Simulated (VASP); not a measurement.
# SiO2 (P3_121) in VASP: single point with PBE

Aim: the single point of SiO2 with PBE.

Program: VASP 6.6.1. These are calculated values, not measurements. Logs are shortened: lines on timing, memory, paths and dates and some standing lists are left out, and cuts for length are marked.

### 1 The cell of the first run

It takes space group P3_121 (No. 152, trigonal). The conventional cell has a = 4.775 Å, b = 4.775 Å, c = 5.323 Å, α = 90.00°, β = 90.00°, γ = 120.00°. Si (site symmetry 2) has 4 O at 1.62 to 1.63 Å within 2.2 Å. O (site symmetry 1) has 2 Si at 1.62 to 1.63 Å within 2.2 Å.

### 2 Single point, PBE

The input, INCAR:

```
ALGO = Normal
EDIFF = 1E-6
ENCUT = 600
GGA = PE
GGA_COMPAT = False
ISIF = 2
ISMEAR = 0
LASPH = True
LCHARG = True
LELF = True
LREAL = False
LVHAR = True
LWAVE = False
NBANDS = 34
NELM = 120
PREC = Accurate
SIGMA = 0.02
```

The input, KPOINTS:

```
k-points
0
Gamma
  9 9 6
```

The input, POSCAR:

```
SiO2
1.0
    4.7753728920      0.0000000000      0.0000000000
   -2.3876864460      4.1355942370      0.0000000000
    0.0000000000      0.0000000000      5.3228831579
Si O
3 6
Direct
    0.5443791836      0.0000000000      0.3333333333
    0.0000000000      0.5443791836      0.6666666667
    0.4556208164      0.4556208164      0.0000000000
    0.1128566261      0.4033378505      0.8994186104
    0.5966621495      0.7095187756      0.2327519437
    0.2904812244      0.8871433739      0.5660852770
    0.4033378505      0.1128566261      0.1005813896
    0.7095187756      0.5966621495      0.7672480563
    0.8871433739      0.2904812244      0.4339147230
```

Potentials or basis: VASP PAW PBE potentials, release 64 (Si, O).

Command:

```console
cat potpaw_PBE.64/Si/POTCAR potpaw_PBE.64/O/POTCAR > POTCAR
mpirun -np 1 vasp_std > vasp.out
```

OUTCAR:

```text
EDIFF = 1E-6
   ENCUT = 600
   GGA = PE
   ISIF = 2
   ISMEAR = 0
   LASPH = True
   LREAL = False
   NELM = 120
   PREC = Accurate

 ion  position               nearest neighbor table
   1  0.544  0.000  0.333-   5 1.62   9 1.62   7 1.63   6 1.63   3 3.00   3 3.00   2 3.00   2 3.00

   2  0.000  0.544  0.667-   8 1.62   6 1.62   9 1.63   4 1.63   3 3.00   3 3.00   1 3.00   1 3.00

   3  0.456  0.456  0.000-   7 1.62   4 1.62   5 1.63   8 1.63   1 3.00   1 3.00   2 3.00   2 3.00

   4  0.113  0.403  0.899-   3 1.62   2 1.63
   5  0.597  0.710  0.233-   1 1.62   3 1.63
   6  0.290  0.887  0.566-   2 1.62   1 1.63
   7  0.403  0.113  0.101-   3 1.62   1 1.63
   8  0.710  0.597  0.767-   2 1.62   3 1.63
   9  0.887  0.290  0.434-   1 1.62   2 1.63

  LATTYP: Found a hexagonal cell.
 ALAT       =     4.7753728920
 C/A-ratio  =     1.1146528823

  Lattice vectors:

 A1 = (   4.7753728920,   0.0000000000,   0.0000000000)
 A2 = (  -2.3876864460,   4.1355942370,   0.0000000000)
 A3 = (   0.0000000000,   0.0000000000,   5.3228831579)

Analysis of symmetry for initial positions (statically):
=====================================================================
 Subroutine PRICEL returns:
 Original cell was already a primitive cell.

 Routine SETGRP: Setting up the symmetry group for a
 hexagonal supercell.

 Subroutine GETGRP returns: Found  6 space group operations
 (whereof  2 operations were pure point group operations)
 out of a pool of 24 trial point group operations.

The static configuration has the point symmetry C_2 .
 The point group associated with its full space group is D_3 .

Analysis of symmetry for dynamics (positions and initial velocities):
=====================================================================
 Subroutine PRICEL returns:
 Original cell was already a primitive cell.

 Routine SETGRP: Setting up the symmetry group for a
 hexagonal supercell.

 Subroutine GETGRP returns: Found  6 space group operations
 (whereof  2 operations were pure point group operations)
 out of a pool of 24 trial point group operations.

The dynamic configuration has the point symmetry C_2 .
 The point group associated with its full space group is D_3 .

 Subroutine INISYM returns: Found  6 space group operations
[... 109 lines left out ...]
   ENCUT  =  600.0 eV  44.10 Ry    6.64 a.u.   9.54  9.54 10.63*2*pi/ulx,y,z
   NELM   =    120;   NELMIN=  2; NELMDL= -5     # of ELM steps
   EDIFF  = 0.1E-05   stopping-criterion for ELM
   LREAL  =      F    real-space projection
   EDIFFG = 0.1E-04   stopping-criterion for IOM
   NSW    =      0    number of steps for IOM
   IBRION =     -1    ionic relax: 0-MD 1-quasi-New 2-CG
   NFREE  =      0    steps in history (QN), initial steepest desc. (CG)
   ISIF   =      2    stress and relaxation
   ISYM   =      2    0-nonsym 1-usesym 2-fastsym
   POTIM  = 0.5000    time-step for ionic-motion
   TEBEG  =    0.0;   TEEND  =   0.0 temperature during run
   PSTRESS=    0.0 pullay stress
   NELECT =      48.0000    total number of electrons
   NUPDOWN=      -1.0000    fix difference up-down
   EMIN   =  10.00;   EMAX   =-10.00  energy-range for DOS
   EFERMI =   0.00;   METHOD = LEGACY
   ISMEAR =     0;   SIGMA  =   0.02  broadening in eV -4-tet -1-fermi 0-gaus
   EFERMI_NEDOS =   21; number of points for ismear=-14 and -15
   IALGO  =     38    algorithm
   IMIX   =      4    mixing-type and parameters
     AMIX     =   0.40;   BMIX     =  1.00
     AMIX_MAG =   1.60;   BMIX_MAG =  1.00
  volume/ion in A,a.u.               =      11.68        78.82
  Fermi-wavevector in a.u.,A,eV,Ry     =   1.260640  2.382265 21.622570  1.589214
  Thomas-Fermi vector in A             =   2.394140
   LORBIT       =      0    0 simple, 1 ext, 2 COOP (PROOUT), +10 PAW based schemes
   GGA     = PE    functional components
   LHFCALC =     F    Hartree Fock is set to
   AEXX    =    0.0000 exact exchange contribution
   IVDW    =     0    specifies the selected vdW correction
   LEPSILON=     F    determine dielectric tensor
   LRPA    =     F    only Hartree local field effects (RPA)
 non-spin polarized calculation
 Gauss-broadening in eV      SIGMA  =   0.02
  energy-cutoff  :      600.00
  volume of cell :      105.12
 maximum number of plane-waves:      3555
 NGX is ok and might be reduce to    40
   NGX = 19   NGY = 19   NGZ = 21

 number of electron      47.9999998 magnetization

 Free energy of the ion-electron system (eV)
  ---------------------------------------------------
  ext. energy  EPLUGINS =         0.00000000
  ---------------------------------------------------
  free energy    TOTEN  =       -70.88436261 eV

  energy without entropy =      -70.88436261  energy(sigma->0) =      -70.88436261

 E-fermi :   1.8717     XC(G=0):  -9.6810

 val. band max:        1.7267069262   @ k =   0.3333   0.3333   0.0000
 cond. band min:       7.7978975767   @ k =   0.0000   0.0000   0.0000
 fundamental gap:      6.0711906505
 Fermi energy:         1.8717328584

 k-point     1 :       0.0000    0.0000    0.0000
  band No.  band energies     occupation
      1     -17.7252      2.00000
      2     -16.1251      2.00000
      3     -16.1251      2.00000
      4     -15.4634      2.00000
      5     -15.4634      2.00000
      6     -15.3685      2.00000
[... 877 lines left out ...]
     33      13.6554      0.00000
     34      13.9417      0.00000

 [... further k-points ...]
[... 5 lines left out ...]
  --------------------------------------------------------------------------------------
  -------------------------------------------------------------------------------------
  Total        3.9786465      3.9786465      4.0001636     -0.0000000      0.0000000      0.0000000
  in kB       60.6392464     60.6392464     60.9671914     -0.0000000      0.0000000      0.0000000
  external PRESSURE =      60.7485614 kB  Pullay stress =       0.0000000 kB

 VOLUME and BASIS-vectors are now :
 -----------------------------------------------------------------------------
  energy-cutoff  :      600.00
  volume of cell :      105.12
      direct lattice vectors                 reciprocal lattice vectors
     4.775372892  0.000000000  0.000000000     0.209407731  0.120901610  0.000000000
    -2.387686446  4.135594237  0.000000000     0.000000000  0.241803219  0.000000000
     0.000000000  0.000000000  5.322883158     0.000000000  0.000000000  0.187868110

 POSITION                                       TOTAL-FORCE (eV/Angst)
 -----------------------------------------------------------------------------------
      2.59961      0.00000      1.77429         0.018166     -0.000000      0.000000
     -1.29981      2.25133      3.54859        -0.009083      0.015733      0.000000
      1.08788      1.88426      0.00000        -0.009083     -0.015733      0.000000
     -0.42411      1.66804      4.78750        -0.005260      0.004486     -0.001912
      1.15518      2.93428      1.23891        -0.001255     -0.006799     -0.001912
     -0.73106      3.66887      3.01321         0.006515      0.002312     -0.001912
      1.65662      0.46673      0.53538         0.006515     -0.002312      0.001912
      1.96357      2.46755      4.08397        -0.005260     -0.004486      0.001912
      3.54286      1.20131      2.30968        -0.001255      0.006799      0.001912
 -----------------------------------------------------------------------------------
    total drift:                                0.000001      0.000002     -0.000000

  FREE ENERGIE OF THE ION-ELECTRON SYSTEM (eV)
  ---------------------------------------------------
  free  energy   TOTEN  =       -70.8843626058 eV

  energy  without entropy=      -70.8843626058  energy(sigma->0) =      -70.88436261
```

OSZICAR:

```text
N       E                     dE             d eps       ncg     rms          rms(c)
DAV:   1     0.287848309188E+03    0.28785E+03   -0.27628E+04  4216   0.148E+03
DAV:   2    -0.619429967280E+02   -0.34979E+03   -0.33927E+03  5422   0.318E+02
DAV:   3    -0.797438679824E+02   -0.17801E+02   -0.17726E+02  5294   0.740E+01
DAV:   4    -0.799291313587E+02   -0.18526E+00   -0.18506E+00  5248   0.848E+00
DAV:   5    -0.799316222397E+02   -0.24909E-02   -0.24897E-02  5342   0.976E-01    0.249E+01
DAV:   6    -0.708285572719E+02    0.91031E+01   -0.32669E+01  4974   0.309E+01    0.121E+01
DAV:   7    -0.708657294259E+02   -0.37172E-01   -0.11065E+00  5152   0.502E+00    0.434E+00
DAV:   8    -0.708703076216E+02   -0.45782E-02   -0.48893E-02  5274   0.169E+00    0.169E+00
DAV:   9    -0.708831117407E+02   -0.12804E-01   -0.24959E-02  4792   0.112E+00    0.319E-01
DAV:  10    -0.708843667814E+02   -0.12550E-02   -0.26259E-03  5350   0.277E-01    0.968E-02
DAV:  11    -0.708843566870E+02    0.10094E-04   -0.62956E-04  5128   0.151E-01    0.166E-02
DAV:  12    -0.708843618697E+02   -0.51827E-05   -0.20329E-05  5332   0.267E-02    0.120E-02
DAV:  13    -0.708843626058E+02   -0.73608E-06   -0.79815E-06  5224   0.157E-02
   1 F= -.70884363E+02 E0= -.70884363E+02  d E =-.678663E-27
```

stdout:

```text
POSCAR found type information on POSCAR SiO
 POSCAR found :  2 types and       9 ions
 scaLAPACK will be used
 LDA part: xc-table for (Slater+PW92), standard interpolation
 POSCAR, INCAR and KPOINTS ok, starting setup
 FFT: planning ... GRIDC
 FFT: planning ... GRID_SOFT
 FFT: planning ... GRID
 WAVECAR not read
 entering main loop
```

Run time: 7.3 min. Hardware: 1 thread of Oxide Virtual Turin-like, shared host; peak memory 0.35 GiB.

What came out:

| Item | Value |
| --- | --- |
| Free energy | -70.8844 eV |
| Pressure | 6.1 GPa |
| Largest force | 0.018 eV/Å |
| Band gap on the k mesh | 6.07 eV (least direct gap 6.27 eV) |

Forces on the atoms (eV/Å):
```
Si   0.018  0.000  0.000
Si  -0.009  0.016  0.000
Si  -0.009 -0.016  0.000
O   -0.005  0.004 -0.002
O   -0.001 -0.007 -0.002
O    0.007  0.002 -0.002
O    0.007 -0.002  0.002
O   -0.005 -0.004  0.002
O   -0.001  0.007  0.002
```

Caveat: the cell stands under pressure.
